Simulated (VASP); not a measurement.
Runs of VASP 6.6.1 on Mn3PdN. The structure is cubic, space group Pm-3m (No. 221). Conventional cell: a = 3.979 Å, b = 3.979 Å, c = 3.979 Å, α = 90.00°, β = 90.00°, γ = 90.00°. Mn (site symmetry 4/mmm) has 2 N at 1.99 Å within 2.6 Å. Pd (site symmetry m-3m) has 12 Mn at 2.81 Å and 8 N at 3.45 Å within 3.7 Å. N (site symmetry m-3m) has 6 Mn at 1.99 Å within 2.6 Å. 

| U | gap on the mesh (eV) | pressure (GPa) | moment (μB) |
| --- | --- | --- | --- |
| Mn d U = 3.0 eV | none | -2.6 | (b) |
| Mn d U = 7.0 eV | none | 14.4 | 12.91 |
| Mn d U = 5.0 eV | none | 4.8 | 12.20 |
| Mn d U = 1.0 eV | none | (a) | 10.44 |

Alike in all rows: task single point; level LDA+U; potentials or basis VASP PAW LDA potentials, release 64 (Mn_pv, Pd, N); spin collinear, ferromagnetic start; cell as given; k mesh 5 × 5 × 5; cutoff (eV) 600; smearing fermi-dirac 0.15 eV.

Task: Estimate the missing entries.

Result: (a) -13.4; (b) 11.67.

Caveats: the run started ferromagnetic, and an antiferromagnetic order may lie lower in energy; the cell stands under pressure (at least some runs); the cell stands under tension (at least some runs).

A k mesh can miss the band edges, and the runs leave out spin-orbit coupling on Pd.

A gap of «none» marks levels without a gap at the run's occupations.

Timing: 4 timed runs behind this (LDA+U single point; inputs of 5 atoms) needed 45 to 53 s of wall time each, on one MPI rank of Intel Xeon 8481C. Launch command: `mpirun -np 1 vasp_std > vasp.out`. The hosts were shared with other jobs, which can slow a run.
